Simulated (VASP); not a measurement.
# Ag (Fm-3m) in VASP: single point with PBEsol

Aim: the single point of Ag with PBEsol.

Everything below comes from runs of VASP 6.6.1. Logs are shortened: lines on timing, memory, paths and dates and some standing lists are left out, and cuts for length are marked.

## (1) The cell of the first run

It takes space group Fm-3m (No. 225, cubic). Conventional cell: a = 4.049 Å, b = 4.049 Å, c = 4.049 Å, α = 90.00°, β = 90.00°, γ = 90.00°. Within 3.8 Å of Ag (site symmetry m-3m) lie 12 Ag at 2.86 Å.

## (2) Single point, PBEsol

Contents of INCAR:

```
SYSTEM = Ag
ALGO = Normal
EDIFF = 1E-6
ENCUT = 500
GGA = PS
GGA_COMPAT = .FALSE.
ISIF = 2
ISMEAR = -1
LASPH = .TRUE.
LCHARG = .FALSE.
LREAL = .FALSE.
LWAVE = .FALSE.
NBANDS = 30
NELM = 120
PREC = Accurate
SIGMA = 0.1
```

Contents of KPOINTS:

```
k-points
0
G
  4 4 4
  0 0 0
```

Contents of POSCAR:

```
Ag
1.0
    4.0492440086      0.0000000000      0.0000000000
    0.0000000000      4.0492440086      0.0000000000
    0.0000000000      0.0000000000      4.0492440086
Ag
4
Direct
    0.0000000000      0.0000000000      0.0000000000
    0.0000000000      0.5000000000      0.5000000000
    0.5000000000      0.0000000000      0.5000000000
    0.5000000000      0.5000000000      0.0000000000
```

Potentials or basis: VASP PAW PBE potentials, release 64 (Ag).

Started as:

```
$ cat potpaw_PBE.64/Ag/POTCAR > POTCAR
$ mpirun -np 1 vasp_std > vasp.out
```

OUTCAR:

```text
SYSTEM = Ag
   EDIFF = 1E-6
   ENCUT = 500
   GGA = PS
   ISIF = 2
   ISMEAR = -1
   LASPH = .TRUE.
   LREAL = .FALSE.
   NELM = 120
   PREC = Accurate

 ion  position               nearest neighbor table
   1  0.000  0.000  0.000-   2 2.86   3 2.86   4 2.86   2 2.86   3 2.86   2 2.86   4 2.86   2 2.86
                             3 2.86   4 2.86   3 2.86   4 2.86
   2  0.000  0.500  0.500-   1 2.86   3 2.86   4 2.86   1 2.86   4 2.86   1 2.86   3 2.86   1 2.86
                             3 2.86   4 2.86   4 2.86   3 2.86
   3  0.500  0.000  0.500-   1 2.86   2 2.86   4 2.86   1 2.86   4 2.86   2 2.86   4 2.86   4 2.86
                             1 2.86   2 2.86   1 2.86   2 2.86
   4  0.500  0.500  0.000-   1 2.86   2 2.86   3 2.86   2 2.86   3 2.86   1 2.86   3 2.86   3 2.86
                             1 2.86   2 2.86   2 2.86   1 2.86

  LATTYP: Found a simple cubic cell.
 ALAT       =     4.0492440086

  Lattice vectors:

 A1 = (   4.0492440086,   0.0000000000,   0.0000000000)
 A2 = (   0.0000000000,   4.0492440086,   0.0000000000)
 A3 = (   0.0000000000,   0.0000000000,   4.0492440086)

Analysis of symmetry for initial positions (statically):
=====================================================================
 Subroutine PRICEL returns following result:

  LATTYP: Found a face centered cubic cell.
 ALAT       =     4.0492440086

  Lattice vectors:

 A1 = (   2.0246220043,  -2.0246220043,   0.0000000000)
 A2 = (   2.0246220043,   0.0000000000,   2.0246220043)
 A3 = (   0.0000000000,  -2.0246220043,   2.0246220043)

   4 primitive cells build up your supercell.

 Routine SETGRP: Setting up the symmetry group for a
 simple cubic supercell.

 Subroutine GETGRP returns: Found 48 space group operations
 (whereof 48 operations were pure point group operations)
 out of a pool of 48 trial point group operations.

The static configuration has the point symmetry O_h .

Analysis of symmetry for dynamics (positions and initial velocities):
=====================================================================
 Subroutine PRICEL returns following result:

  LATTYP: Found a face centered cubic cell.
 ALAT       =     4.0492440086

  Lattice vectors:

 A1 = (   2.0246220043,  -2.0246220043,   0.0000000000)
 A2 = (   2.0246220043,   0.0000000000,   2.0246220043)
 A3 = (   0.0000000000,  -2.0246220043,   2.0246220043)

   4 primitive cells build up your supercell.

 Routine SETGRP: Setting up the symmetry group for a
 simple cubic supercell.

 Subroutine GETGRP returns: Found 48 space group operations
 (whereof 48 operations were pure point group operations)
 out of a pool of 48 trial point group operations.

The dynamic configuration has the point symmetry O_h .

 Subroutine INISYM returns: Found 48 space group operations
 (whereof 48 operations are pure point group operations),
 and found     4 'primitive' translations

----------------------------------------------------------------------------------------

                                     Primitive cell

  volume of cell :      16.5982

  direct lattice vectors                    reciprocal lattice vectors
     2.024622004 -2.024622004  0.000000000     0.246959679 -0.246959679 -0.246959679
     2.024622004  0.000000000  2.024622004     0.246959679  0.246959679  0.246959679
     0.000000000 -2.024622004  2.024622004    -0.246959679 -0.246959679  0.246959679

  length of vectors
     2.863247897  2.863247897  2.863247897     0.427746711  0.427746711  0.427746711

  position of ions in fractional coordinates (direct lattice)
     0.000000000  0.000000000  0.000000000

  ion indices of the primitive-cell ions
   primitive index   ion index
                 1           1

----------------------------------------------------------------------------------------

 KPOINTS: k-points

Automatic generation of k-mesh.
 Grid dimensions read from file:
 generate k-points for:    4    4    4

 Generating k-lattice:

  Cartesian coordinates                     Fractional coordinates (reciprocal lattice)
     0.061739920  0.000000000  0.000000000     0.250000000  0.000000000  0.000000000
     0.000000000  0.061739920  0.000000000     0.000000000  0.250000000  0.000000000
     0.000000000  0.000000000  0.061739920     0.000000000  0.000000000  0.250000000

  Length of vectors
     0.061739920  0.061739920  0.061739920

  Shift w.r.t. Gamma in fractional coordinates (k-lattice)
     0.000000000  0.000000000  0.000000000

 Subroutine IBZKPT returns following result:
 ===========================================

 Found     10 irreducible k-points:

 Following reciprocal coordinates:
            Coordinates               Weight
  0.000000  0.000000  0.000000      1.000000
  0.250000  0.000000  0.000000      6.000000
  0.500000  0.000000  0.000000      3.000000
  0.250000  0.250000  0.000000     12.000000
  0.500000  0.250000  0.000000     12.000000
  0.500000  0.500000  0.000000      3.000000
  0.250000  0.250000  0.250000      8.000000
  0.500000  0.250000  0.250000     12.000000
  0.500000  0.500000  0.250000      6.000000
  0.500000  0.500000  0.500000      1.000000
   k-points           NKPTS =     10   k-points in BZ     NKDIM =     10   number of bands    NBANDS=     30
   number of dos      NEDOS =    301   number of ions     NIONS =      4
   total plane-waves  NPLWV =  27000
   dimension x,y,z NGX =    30 NGY =   30 NGZ =   30
   dimension x,y,z NGXF=    60 NGYF=   60 NGZF=   60
   ions per type =               4
   NGX,Y,Z   is equivalent  to a cutoff of  12.32, 12.32, 12.32 a.u.
   NGXF,Y,Z  is equivalent  to a cutoff of  24.63, 24.63, 24.63 a.u.
 SYSTEM =  Ag
   PREC   = accura    normal or accurate (medium, high low for compatibility)
   ISTART =      0    job   : 0-new  1-cont  2-samecut
   ICHARG =      2    charge: 1-file 2-atom 10-const
   ISPIN  =      1    spin polarized calculation?
   LNONCOLLINEAR =      F non collinear calculations
   LSORBIT =      F    spin-orbit coupling
   LASPH  =      T    aspherical Exc in radial PAW
   ENCUT  =  500.0 eV  36.75 Ry    6.06 a.u.   7.38  7.38  7.38*2*pi/ulx,y,z
   NELM   =    120;   NELMIN=  2; NELMDL= -5     # of ELM steps
   EDIFF  = 0.1E-05   stopping-criterion for ELM
   LREAL  =      F    real-space projection
   EDIFFG = 0.1E-04   stopping-criterion for IOM
   NSW    =      0    number of steps for IOM
   IBRION =     -1    ionic relax: 0-MD 1-quasi-New 2-CG
   NFREE  =      0    steps in history (QN), initial steepest desc. (CG)
   ISIF   =      2    stress and relaxation
   ISYM   =      2    0-nonsym 1-usesym 2-fastsym
   POTIM  = 0.5000    time-step for ionic-motion
   TEBEG  =    0.0;   TEEND  =   0.0 temperature during run
   PSTRESS=    0.0 pullay stress
   NELECT =      44.0000    total number of electrons
   NUPDOWN=      -1.0000    fix difference up-down
   EMIN   =  10.00;   EMAX   =-10.00  energy-range for DOS
   EFERMI =   0.00;   METHOD = LEGACY
   ISMEAR =    -1;   SIGMA  =   0.10  broadening in eV -4-tet -1-fermi 0-gaus
   EFERMI_NEDOS =   21; number of points for ismear=-14 and -15
   IALGO  =     38    algorithm
   IMIX   =      4    mixing-type and parameters
     AMIX     =   0.40;   BMIX     =  1.00
     AMIX_MAG =   1.60;   BMIX_MAG =  1.00
  volume/ion in A,a.u.               =      16.60       112.01
  Fermi-wavevector in a.u.,A,eV,Ry     =   1.427310  2.697226 27.717994  2.037215
  Thomas-Fermi vector in A             =   2.547494
   LORBIT       =      0    0 simple, 1 ext, 2 COOP (PROOUT), +10 PAW based schemes
   GGA     = PS    functional components
   LHFCALC =     F    Hartree Fock is set to
   AEXX    =    0.0000 exact exchange contribution
   IVDW    =     0    specifies the selected vdW correction
   LEPSILON=     F    determine dielectric tensor
   LRPA    =     F    only Hartree local field effects (RPA)
 non-spin polarized calculation
  energy-cutoff  :      500.00
  volume of cell :       66.39
 maximum number of plane-waves:      1743
 NGX is ok and might be reduce to    30

 number of electron      43.9999960 magnetization

 Free energy of the ion-electron system (eV)
  ---------------------------------------------------
  ext. energy  EPLUGINS =         0.00000000
  ---------------------------------------------------
  free energy    TOTEN  =       -13.20197132 eV

  energy without entropy =      -13.17804854  energy(sigma->0) =      -13.19000993

 E-fermi :   8.5375     XC(G=0): -12.5765

 val. band max:        8.0860738856   @ k =   0.5000   0.5000   0.2500
 cond. band min:       8.8149228667   @ k =   0.2500   0.2500   0.0000
 fundamental gap:      0.7288489812
 Fermi energy:         8.5375066456

 k-point     1 :       0.0000    0.0000    0.0000
  band No.  band energies     occupation
      1       0.5770      2.00000
      2       1.9951      2.00000
      3       1.9951      2.00000
      4       1.9951      2.00000
      5       2.1466      2.00000
      6       2.1466      2.00000
[... 22 lines left out ...]
     29      19.3458      0.00000
     30      19.3458      0.00000

 k-point     2 :       0.2500    0.0000    0.0000
  band No.  band energies     occupation
      1       1.2217      2.00000
      2       2.2466      2.00000
      3       2.3300      2.00000
      4       2.3300      2.00000
      5       2.3544      2.00000
      6       2.4720      2.00000
[... 22 lines left out ...]
     29      17.9766      0.00000
     30      17.9766      0.00000

 k-point     3 :       0.5000    0.0000    0.0000
  band No.  band energies     occupation
      1       2.4346      2.00000
      2       2.4346      2.00000
      3       2.7827      2.00000
      4       2.7827      2.00000
      5       2.8859      2.00000
      6       2.8859      2.00000
[... 22 lines left out ...]
     29      16.9302      0.00000
     30      16.9302      0.00000

 k-point     4 :       0.2500    0.2500    0.0000
  band No.  band energies     occupation
      1       1.7767      2.00000
      2       2.4517      2.00000
      3       2.6076      2.00000
      4       2.6076      2.00000
      5       2.6400      2.00000
      6       2.6400      2.00000
[... 22 lines left out ...]
     29      18.6793      0.00000
     30      18.6793      0.00000

 k-point     5 :       0.5000    0.2500    0.0000
  band No.  band energies     occupation
      1       2.8358      2.00000
      2       2.8358      2.00000
      3       3.0087      2.00000
      4       3.0087      2.00000
      5       3.0554      2.00000
      6       3.0554      2.00000
[... 22 lines left out ...]
     29      20.6438      0.00000
     30      20.6438      0.00000

 k-point     6 :       0.5000    0.5000    0.0000
  band No.  band energies     occupation
      1       3.1210      2.00000
      2       3.1210      2.00000
      3       3.1210      2.00000
      4       3.1210      2.00000
      5       3.3655      2.00000
      6       3.3655      2.00000
[... 22 lines left out ...]
     29      18.0913      0.00000
     30      18.0913      0.00000

 k-point     7 :       0.2500    0.2500    0.2500
  band No.  band energies     occupation
      1       2.0084      2.00000
      2       2.5334      2.00000
      3       2.5334      2.00000
      4       2.5334      2.00000
      5       3.1258      2.00000
      6       3.1258      2.00000
[... 22 lines left out ...]
     29      19.9800      0.00000
     30      19.9800      0.00000

 k-point     8 :       0.5000    0.2500    0.2500
  band No.  band energies     occupation
      1       2.4117      2.00000
      2       2.4117      2.00000
      3       2.7301      2.00000
      4       2.7301      2.00000
      5       3.2460      2.00000
      6       3.2460      2.00000
[... 22 lines left out ...]
     29      21.2118      0.00000
     30      21.2122      0.00000

 k-point     9 :       0.5000    0.5000    0.2500
  band No.  band energies     occupation
      1       2.3676      2.00000
      2       2.3676      2.00000
      3       2.3676      2.00000
      4       2.3676      2.00000
      5       3.5991      2.00000
      6       3.5991      2.00000
[... 22 lines left out ...]
     29      22.6258      0.00000
     30      22.6258      0.00000

 k-point    10 :       0.5000    0.5000    0.5000
  band No.  band energies     occupation
      1       2.0362      2.00000
      2       2.0362      2.00000
      3       2.0362      2.00000
      4       2.0362      2.00000
      5       3.7043      2.00000
      6       3.7043      2.00000
[... 22 lines left out ...]
     29      23.8888      0.00000
     30      23.8888      0.00000

------------------------ aborting loop because EDIFF is reached ----------------------------------------

  FORCE on cell =-STRESS in cart. coord.  units (eV):
  Direction    XX          YY          ZZ          XY          YZ          ZX
  --------------------------------------------------------------------------------------
  -------------------------------------------------------------------------------------
  Total       -0.0660297     -0.0660297     -0.0660297     -0.0000000     -0.0000000     -0.0000000
  in kB       -1.5934129     -1.5934129     -1.5934129     -0.0000000     -0.0000000     -0.0000000
  external PRESSURE =      -1.5934129 kB  Pullay stress =       0.0000000 kB

 VOLUME and BASIS-vectors are now :
 -----------------------------------------------------------------------------
  energy-cutoff  :      500.00
  volume of cell :       66.39
      direct lattice vectors                 reciprocal lattice vectors
     4.049244009  0.000000000  0.000000000     0.246959679  0.000000000  0.000000000
     0.000000000  4.049244009  0.000000000     0.000000000  0.246959679  0.000000000
     0.000000000  0.000000000  4.049244009     0.000000000  0.000000000  0.246959679

 POSITION                                       TOTAL-FORCE (eV/Angst)
 -----------------------------------------------------------------------------------
      0.00000      0.00000      0.00000         0.000000     -0.000000     -0.000000
      0.00000      2.02462      2.02462        -0.000000     -0.000000      0.000000
      2.02462      0.00000      2.02462        -0.000000      0.000000      0.000000
      2.02462      2.02462      0.00000         0.000000      0.000000     -0.000000
 -----------------------------------------------------------------------------------
    total drift:                                0.000000      0.000000     -0.000000

  FREE ENERGIE OF THE ION-ELECTRON SYSTEM (eV)
  ---------------------------------------------------
  free  energy   TOTEN  =       -13.2019713231 eV

  energy  without entropy=      -13.1780485415  energy(sigma->0) =      -13.19000993
```

Wall time 9.6 s (1 thread of Intel Xeon 8481C, shared host); peak memory 0.16 GiB.

What came out:

| Property | Result |
| --- | --- |
| Free energy | -13.2020 eV |
| Pressure | -0.2 GPa |
| Band gap on the k mesh | zero (bands 22 and 23 overlap by 2.05 eV) |

Caveat: the k points lie up to 0.39 Å⁻¹ apart, too coarse for converged energies and pressures of a metal; the PAW data sets were made with another functional, which shifts forces and pressure a little.

The gap in the log of VASP goes by the Fermi energy; the results here count the filled bands.